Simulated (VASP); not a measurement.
# LiBr (Fm-3m) in VASP: further runs

The runs below take LiBr through single point, relaxation of cell and atoms, with PBEsol.

All numbers are computed with VASP 6.6.1; they aren't measurements. Logs are shortened: lines on timing, memory, paths and dates and some standing lists are left out, and cuts for length are marked.

## Step 1: The cell of the first run

Symmetry: Fm-3m, No. 225, cubic system. The conventional cell has a = 5.414 Å, b = 5.414 Å, c = 5.414 Å, α = 90.00°, β = 90.00°, γ = 90.00°. Within 3.6 Å of Li (site symmetry m-3m) lie 6 Br at 2.71 Å. Br (site symmetry m-3m) has 6 Li at 2.71 Å within 3.6 Å.

## Step 2: Single point, PBEsol

INCAR

```
PREC = Accurate
ENCUT = 750
EDIFF = 1E-6
ISMEAR = 1
SIGMA = 0.01
LREAL = False
LASPH = True
NELM = 120
ALGO = Normal
ISIF = 2
LWAVE = False
LCHARG = True
GGA = PS
LELF = True
LVHAR = True
NBANDS = 12
GGA_COMPAT = False
```

KPOINTS

```
Automatic mesh
0
Gamma
  5 5 5
```

POSCAR

```
LiBr
1.0
    0.0000000000      2.7072110837      2.7072110837
    2.7072110837      0.0000000000      2.7072110837
    2.7072110837      2.7072110837      0.0000000000
Li Br
1 1
Direct
    0.0000000000      0.0000000000      0.0000000000
    0.5000000000      0.5000000000      0.5000000000
```

Potentials or basis: VASP PAW PBE potentials, release 64 (Li_sv, Br).

Launch:

```
$ cat potpaw_PBE.64/Li_sv/POTCAR potpaw_PBE.64/Br/POTCAR > POTCAR
$ mpirun -np 1 vasp_std > vasp.out
```

OUTCAR:

```text
PREC = Accurate
   ENCUT = 750
   EDIFF = 1E-6
   ISMEAR = 1
   LREAL = False
   LASPH = True
   NELM = 120
   ISIF = 2
   GGA = PS

 ion  position               nearest neighbor table
   1  0.000  0.000  0.000-
   2  0.500  0.500  0.500-

  LATTYP: Found a face centered cubic cell.
 ALAT       =     5.4144221674

  Lattice vectors:

 A1 = (   0.0000000000,   2.7072110837,   2.7072110837)
 A2 = (   2.7072110837,   0.0000000000,   2.7072110837)
 A3 = (   2.7072110837,   2.7072110837,   0.0000000000)

Analysis of symmetry for initial positions (statically):
=====================================================================
 Subroutine PRICEL returns:
 Original cell was already a primitive cell.

 Routine SETGRP: Setting up the symmetry group for a
 face centered cubic supercell.

 Subroutine GETGRP returns: Found 48 space group operations
 (whereof 48 operations were pure point group operations)
 out of a pool of 48 trial point group operations.

The static configuration has the point symmetry O_h .

Analysis of symmetry for dynamics (positions and initial velocities):
=====================================================================
 Subroutine PRICEL returns:
 Original cell was already a primitive cell.

 Routine SETGRP: Setting up the symmetry group for a
 face centered cubic supercell.

 Subroutine GETGRP returns: Found 48 space group operations
 (whereof 48 operations were pure point group operations)
 out of a pool of 48 trial point group operations.

The dynamic configuration has the point symmetry O_h .

 Subroutine INISYM returns: Found 48 space group operations
 (whereof 48 operations are pure point group operations),
 and found     1 'primitive' translations

----------------------------------------------------------------------------------------

                                     Primitive cell

  volume of cell :      39.6823

  direct lattice vectors                    reciprocal lattice vectors
     0.000000000  2.707211084  2.707211084    -0.184691915  0.184691915  0.184691915
     2.707211084  0.000000000  2.707211084     0.184691915 -0.184691915  0.184691915
     2.707211084  2.707211084  0.000000000     0.184691915  0.184691915 -0.184691915

  length of vectors
     3.828574631  3.828574631  3.828574631     0.319895781  0.319895781  0.319895781

  position of ions in fractional coordinates (direct lattice)
     0.000000000  0.000000000  0.000000000
     0.500000000  0.500000000  0.500000000

  ion indices of the primitive-cell ions
   primitive index   ion index
                 1           1
                 2           2

----------------------------------------------------------------------------------------

 KPOINTS: Automatic mesh

Automatic generation of k-mesh.
 Grid dimensions read from file:
 generate k-points for:    5    5    5

 Generating k-lattice:

  Cartesian coordinates                     Fractional coordinates (reciprocal lattice)
    -0.036938383  0.036938383  0.036938383     0.200000000  0.000000000  0.000000000
     0.036938383 -0.036938383  0.036938383     0.000000000  0.200000000  0.000000000
     0.036938383  0.036938383 -0.036938383     0.000000000  0.000000000  0.200000000

  Length of vectors
     0.063979156  0.063979156  0.063979156

  Shift w.r.t. Gamma in fractional coordinates (k-lattice)
     0.000000000  0.000000000  0.000000000

 Subroutine IBZKPT returns following result:
 ===========================================

 Found     10 irreducible k-points:

 Following reciprocal coordinates:
            Coordinates               Weight
  0.000000  0.000000  0.000000      1.000000
  0.200000  0.000000  0.000000      8.000000
  0.400000  0.000000  0.000000      8.000000
  0.200000  0.200000  0.000000      6.000000
  0.400000  0.200000  0.000000     24.000000
 -0.400000  0.200000  0.000000     24.000000
 -0.200000  0.200000  0.000000     12.000000
  0.400000  0.400000  0.000000      6.000000
 -0.400000  0.400000  0.000000     12.000000
 -0.400000  0.400000  0.200000     24.000000
   k-points           NKPTS =     10   k-points in BZ     NKDIM =     10   number of bands    NBANDS=     12
   number of dos      NEDOS =    301   number of ions     NIONS =      2
   total plane-waves  NPLWV =  46656
   dimension x,y,z NGX =    36 NGY =   36 NGZ =   36
   dimension x,y,z NGXF=    72 NGYF=   72 NGZF=   72
   ions per type =               1   1
   NGX,Y,Z   is equivalent  to a cutoff of  15.63, 15.63, 15.63 a.u.
   NGXF,Y,Z  is equivalent  to a cutoff of  31.26, 31.26, 31.26 a.u.
 SYSTEM =  unknown system
   PREC   = accura    normal or accurate (medium, high low for compatibility)
   ISTART =      0    job   : 0-new  1-cont  2-samecut
   ICHARG =      2    charge: 1-file 2-atom 10-const
   ISPIN  =      1    spin polarized calculation?
   LNONCOLLINEAR =      F non collinear calculations
   LSORBIT =      F    spin-orbit coupling
   LASPH  =      T    aspherical Exc in radial PAW
   ENCUT  =  750.0 eV  55.12 Ry    7.42 a.u.   8.55  8.55  8.55*2*pi/ulx,y,z
   NELM   =    120;   NELMIN=  2; NELMDL= -5     # of ELM steps
   EDIFF  = 0.1E-05   stopping-criterion for ELM
   LREAL  =      F    real-space projection
   EDIFFG = 0.1E-04   stopping-criterion for IOM
   NSW    =      0    number of steps for IOM
   IBRION =     -1    ionic relax: 0-MD 1-quasi-New 2-CG
   NFREE  =      0    steps in history (QN), initial steepest desc. (CG)
   ISIF   =      2    stress and relaxation
   ISYM   =      2    0-nonsym 1-usesym 2-fastsym
   POTIM  = 0.5000    time-step for ionic-motion
   TEBEG  =    0.0;   TEEND  =   0.0 temperature during run
   PSTRESS=    0.0 pullay stress
   NELECT =      10.0000    total number of electrons
   NUPDOWN=      -1.0000    fix difference up-down
   EMIN   =  10.00;   EMAX   =-10.00  energy-range for DOS
   EFERMI =   0.00;   METHOD = LEGACY
   ISMEAR =     1;   SIGMA  =   0.01  broadening in eV -4-tet -1-fermi 0-gaus
   EFERMI_NEDOS =   21; number of points for ismear=-14 and -15
   IALGO  =     38    algorithm
   IMIX   =      4    mixing-type and parameters
     AMIX     =   0.40;   BMIX     =  1.00
     AMIX_MAG =   1.60;   BMIX_MAG =  1.00
  volume/ion in A,a.u.               =      19.84       133.89
  Fermi-wavevector in a.u.,A,eV,Ry     =   1.034053  1.954076 14.548236  1.069265
  Thomas-Fermi vector in A             =   2.168329
   LORBIT       =      0    0 simple, 1 ext, 2 COOP (PROOUT), +10 PAW based schemes
   GGA     = PS    functional components
   LHFCALC =     F    Hartree Fock is set to
   AEXX    =    0.0000 exact exchange contribution
   IVDW    =     0    specifies the selected vdW correction
   LEPSILON=     F    determine dielectric tensor
   LRPA    =     F    only Hartree local field effects (RPA)
 non-spin polarized calculation
 Methfessel and Paxton  Order N= 1 SIGMA  =   0.01
  energy-cutoff  :      750.00
  volume of cell :       39.68
 maximum number of plane-waves:      1865
 NGX is ok and might be reduce to    36
   NGX = 17   NGY = 17   NGZ = 17

 number of electron      10.0000001 magnetization

 Free energy of the ion-electron system (eV)
  ---------------------------------------------------
  ext. energy  EPLUGINS =         0.00000000
  ---------------------------------------------------
  free energy    TOTEN  =        -6.93285319 eV

  energy without entropy =       -6.93285319  energy(sigma->0) =       -6.93285319

 E-fermi :   0.6535     XC(G=0):  -8.7848

 val. band max:        0.5790982852   @ k =   0.0000   0.0000   0.0000
 cond. band min:       5.5566336142   @ k =   0.0000   0.0000   0.0000
 fundamental gap:      4.9775353290
 Fermi energy:         0.6534939814

 k-point     1 :       0.0000    0.0000    0.0000
  band No.  band energies     occupation
      1     -43.0304      2.00000
      2     -13.0482      2.00000
      3       0.5791      2.00000
      4       0.5791      2.00000
      5       0.5791      2.00000
      6       5.5566      0.00000
      7      11.0004      0.00000
      8      11.0004      0.00000
      9      11.0004      0.00000
     10      12.9498      0.00000
     11      12.9498      0.00000
     12      12.9498      0.00000

 k-point     2 :       0.2000    0.0000    0.0000
  band No.  band energies     occupation
      1     -43.0299      2.00000
      2     -12.8761      2.00000
      3      -0.7717      2.00000
      4       0.4705      2.00000
      5       0.4705      2.00000
      6       6.4710      0.00000
      7      10.1096      0.00000
      8      10.2000      0.00000
      9      10.2000      0.00000
     10      12.4131      0.00000
     11      12.4131      0.00000
     12      13.5129      0.00000

 k-point     3 :       0.4000    0.0000    0.0000
  band No.  band energies     occupation
      1     -43.0291      2.00000
      2     -12.5676      2.00000
      3      -2.3261      2.00000
      4       0.3139      2.00000
      5       0.3139      2.00000
      6       6.1731      0.00000
      7       8.7947      0.00000
      8       8.7947      0.00000
      9      12.1211      0.00000
     10      14.2422      0.00000
     11      15.2043      0.00000
     12      15.2043      0.00000
[... 76 lines left out ...]
 k-point     9 :      -0.4000    0.4000    0.0000
  band No.  band energies     occupation
      1     -43.0285      2.00000
      2     -12.3005      2.00000
      3      -2.3073      2.00000
      4      -1.2431      2.00000
      5      -0.4738      2.00000
      6       7.0703      0.00000
      7       8.7057      0.00000
      8      11.4942      0.00000
      9      11.6526      0.00000
     10      12.8179      0.00000
     11      16.7090      0.00000
     12      17.8203      0.00000

 k-point    10 :      -0.4000    0.4000    0.2000
  band No.  band energies     occupation
      1     -43.0286      2.00000
      2     -12.3500      2.00000
      3      -2.0146      2.00000
      4      -1.3636      2.00000
      5      -0.4344      2.00000
      6       8.2836      0.00000
      7       8.9012      0.00000
      8       9.3244      0.00000
      9      11.2730      0.00000
     10      13.8243      0.00000
     11      15.1623      0.00000
     12      17.9743      0.00000

------------------------ aborting loop because EDIFF is reached ----------------------------------------

  FORCE on cell =-STRESS in cart. coord.  units (eV):
  Direction    XX          YY          ZZ          XY          YZ          ZX
  --------------------------------------------------------------------------------------
  -------------------------------------------------------------------------------------
  Total       -0.0077558     -0.0077558     -0.0077558      0.0000000     -0.0000000      0.0000000
  in kB       -0.3131403     -0.3131403     -0.3131403      0.0000000     -0.0000000      0.0000000
  external PRESSURE =      -0.3131403 kB  Pullay stress =       0.0000000 kB

 VOLUME and BASIS-vectors are now :
 -----------------------------------------------------------------------------
  energy-cutoff  :      750.00
  volume of cell :       39.68
      direct lattice vectors                 reciprocal lattice vectors
     0.000000000  2.707211084  2.707211084    -0.184691915  0.184691915  0.184691915
     2.707211084  0.000000000  2.707211084     0.184691915 -0.184691915  0.184691915
     2.707211084  2.707211084  0.000000000     0.184691915  0.184691915 -0.184691915

 POSITION                                       TOTAL-FORCE (eV/Angst)
 -----------------------------------------------------------------------------------
      0.00000      0.00000      0.00000         0.000000      0.000000      0.000000
      2.70721      2.70721      2.70721         0.000000      0.000000      0.000000
 -----------------------------------------------------------------------------------
    total drift:                                0.000000      0.000000      0.000000

  FREE ENERGIE OF THE ION-ELECTRON SYSTEM (eV)
  ---------------------------------------------------
  free  energy   TOTEN  =        -6.9328531867 eV

  energy  without entropy=       -6.9328531867  energy(sigma->0) =       -6.93285319
```

Wall time 10 s (1 thread of AMD EPYC 7R13 (Zen 3), shared host); peak memory 0.17 GiB.

What came out:

* Free energy: -6.9329 eV
* Pressure: 0.0 GPa
* Band gap on the k mesh: 4.98 eV

Caveat: the PAW data sets were made with another functional, which shifts forces and pressure a little.

## Step 3: Relaxation of cell and atoms, PBEsol

This run uses another cell than the first one, of 20.81 Å³/atom.

INCAR

```
SYSTEM = LiBr
PREC = Accurate
ENCUT = 750
EDIFF = 1E-7
ISMEAR = 1
SIGMA = 0.01
LREAL = .FALSE.
LASPH = .TRUE.
NELM = 120
ALGO = Normal
ISIF = 3
LWAVE = .FALSE.
LCHARG = .FALSE.
GGA = PS
IBRION = 2
NSW = 80
EDIFFG = -0.02
GGA_COMPAT = .FALSE.
NELMIN = 4
```

KPOINTS

```
Automatic mesh
0
G
  5 5 5
  0 0 0
```

POSCAR

```
LiBr
1.0
    0.0000000000      2.7506500000      2.7506500000
    2.7506500000      0.0000000000      2.7506500000
    2.7506500000      2.7506500000      0.0000000000
Li Br
1 1
Direct
    0.0000000000      0.0000000000      0.0000000000
    0.5000000000      0.5000000000      0.5000000000
```

Potentials or basis: VASP PAW PBE potentials, release 64 (Li_sv, Br).

Launch:

```
$ cat potpaw_PBE.64/Li_sv/POTCAR potpaw_PBE.64/Br/POTCAR > POTCAR
$ mpirun -np 1 vasp_std > vasp.out
```

OUTCAR:

```text
SYSTEM = LiBr
   PREC = Accurate
   ENCUT = 750
   EDIFF = 1E-7
   ISMEAR = 1
   LREAL = .FALSE.
   LASPH = .TRUE.
   NELM = 120
   ISIF = 3
   GGA = PS
   IBRION = 2
   NSW = 80
   EDIFFG = -0.02
   NELMIN = 4

 ion  position               nearest neighbor table
   1  0.000  0.000  0.000-
   2  0.500  0.500  0.500-

  LATTYP: Found a face centered cubic cell.
 ALAT       =     5.5013000000

  Lattice vectors:

 A1 = (   0.0000000000,   2.7506500000,   2.7506500000)
 A2 = (   2.7506500000,   0.0000000000,   2.7506500000)
 A3 = (   2.7506500000,   2.7506500000,   0.0000000000)

Analysis of symmetry for initial positions (statically):
=====================================================================
 Subroutine PRICEL returns:
 Original cell was already a primitive cell.

 Routine SETGRP: Setting up the symmetry group for a
 face centered cubic supercell.

 Subroutine GETGRP returns: Found 48 space group operations
 (whereof 48 operations were pure point group operations)
 out of a pool of 48 trial point group operations.

[... 134 lines left out ...]
  volume of cell :       41.62
 maximum number of plane-waves:      1964
   NGX = 17   NGY = 17   NGZ = 17

--------------------------------------- Ionic step        1  -------------------------------------------

 number of electron      10.0000001 magnetization

 Free energy of the ion-electron system (eV)
  ---------------------------------------------------
  ext. energy  EPLUGINS =         0.00000000
  ---------------------------------------------------
  free energy    TOTEN  =        -6.92501921 eV

  energy without entropy =       -6.92501921  energy(sigma->0) =       -6.92501921

------------------------ aborting loop because EDIFF is reached ----------------------------------------

  FORCE on cell =-STRESS in cart. coord.  units (eV):
  Direction    XX          YY          ZZ          XY          YZ          ZX
  --------------------------------------------------------------------------------------
  -------------------------------------------------------------------------------------
  Total       -0.3327938     -0.3327938     -0.3327938     -0.0000000      0.0000000      0.0000000
  in kB      -12.8100194    -12.8100194    -12.8100194     -0.0000000      0.0000000      0.0000000
  external PRESSURE =     -12.8100194 kB  Pullay stress =       0.0000000 kB
[... 59 lines left out ...]
--------------------------------------- Ionic step        3  -------------------------------------------

 number of electron      10.0000001 magnetization

 Free energy of the ion-electron system (eV)
  ---------------------------------------------------
  ext. energy  EPLUGINS =         0.00000000
  ---------------------------------------------------
  free energy    TOTEN  =        -6.93331005 eV

  energy without entropy =       -6.93331005  energy(sigma->0) =       -6.93331005

 E-fermi :   0.7285     XC(G=0):  -8.7851

 val. band max:        0.5800233444   @ k =   0.0000   0.0000   0.0000
 cond. band min:       5.5571826767   @ k =   0.0000   0.0000   0.0000
 fundamental gap:      4.9771593323
 Fermi energy:         0.7285415636

 k-point     1 :       0.0000    0.0000    0.0000
  band No.  band energies     occupation
      1     -43.0290      2.00000
      2     -13.0477      2.00000
      3       0.5800      2.00000
      4       0.5800      2.00000
      5       0.5800      2.00000
      6       5.5572      0.00000
      7      11.0012      0.00000
      8      11.0012      0.00000
      9      11.0012      0.00000
[... 135 lines left out ...]
  FREE ENERGIE OF THE ION-ELECTRON SYSTEM (eV)
  ---------------------------------------------------
  free  energy   TOTEN  =        -6.9333100506 eV

  energy  without entropy=       -6.9333100506  energy(sigma->0) =       -6.93331005

 reached required accuracy - stopping structural energy minimisation
```

OSZICAR:

```text
N       E                     dE             d eps       ncg     rms          rms(c)
DAV:   1     0.546609896674E+02    0.54661E+02   -0.48811E+03   180   0.129E+03
DAV:   2    -0.460358800480E+01   -0.59265E+02   -0.55335E+02   254   0.167E+02
DAV:   3    -0.691134217618E+01   -0.23078E+01   -0.23062E+01   209   0.415E+01
[... 25 lines left out ...]
DAV:   4    -0.693331673048E+01    0.83013E-04   -0.32011E-04   258   0.156E-01    0.554E-02
DAV:   5    -0.693331107597E+01    0.56545E-05   -0.27046E-05   317   0.438E-02    0.126E-02
DAV:   6    -0.693331027020E+01    0.80577E-06   -0.11468E-06   184   0.994E-03    0.500E-03
DAV:   7    -0.693331001939E+01    0.25081E-06   -0.35078E-07   156   0.504E-03    0.581E-04
DAV:   8    -0.693331005057E+01   -0.31184E-07   -0.20259E-08    93   0.158E-03
   3 F= -.69333101E+01 E0= -.69333101E+01  d E =-.829084E-02
```

Run time: 19 s. Hardware: 1 thread of AMD EPYC 7R13 (Zen 3), shared host; peak memory 0.18 GiB.

What came out:

| Item | Value |
| --- | --- |
| Free energy | -6.9333 eV |
| Relaxed volume | 19.84 Å³/atom |
| Relaxed cell | a = 3.828 Å, b = 3.828 Å, c = 3.828 Å, α = 60.00°, β = 60.00°, γ = 60.00° |
| Space group after relaxing (to 0.1 Å) | Fm-3m (No. 225) |
| Energy gained by relaxing | 4.1 meV/atom |
| Ionic steps | 3 |
| Pressure after relaxing | 0.0 GPa |
| Band gap on the k mesh | 4.98 eV |

Step by step:
```csv
step,energy change (eV),largest force (eV/Å),pressure (GPa),volume (Å³)
1,0.0000,0.0000,-1.28,41.62
2,-0.0061,0.0000,-0.68,40.63
3,-0.0083,0.0000,-0.03,39.68
```

Final structure:
```
Li Br
1.0
     0.00000    2.70712    2.70712
     2.70712    0.00000    2.70712
     2.70712    2.70712    0.00000
Li Br
1 1
Cartesian
  0.0000 0.0000 0.0000
  2.7071 2.7071 2.7071
```

Levels at points of the mesh, in eV from the valence-band top:
| k point | band 2 | band 3 | band 4 | band 5 | band 6 | band 7 | band 8 | band 9 |
| --- | --- | --- | --- | --- | --- | --- | --- | --- |
| (0.00, 0.00, 0.00) | -13.63 | 0.00 | 0.00 | 0.00 | 4.98 | 10.42 | 10.42 | 10.42 |

Caveat: the PAW data sets were made with another functional, which shifts forces and pressure a little.
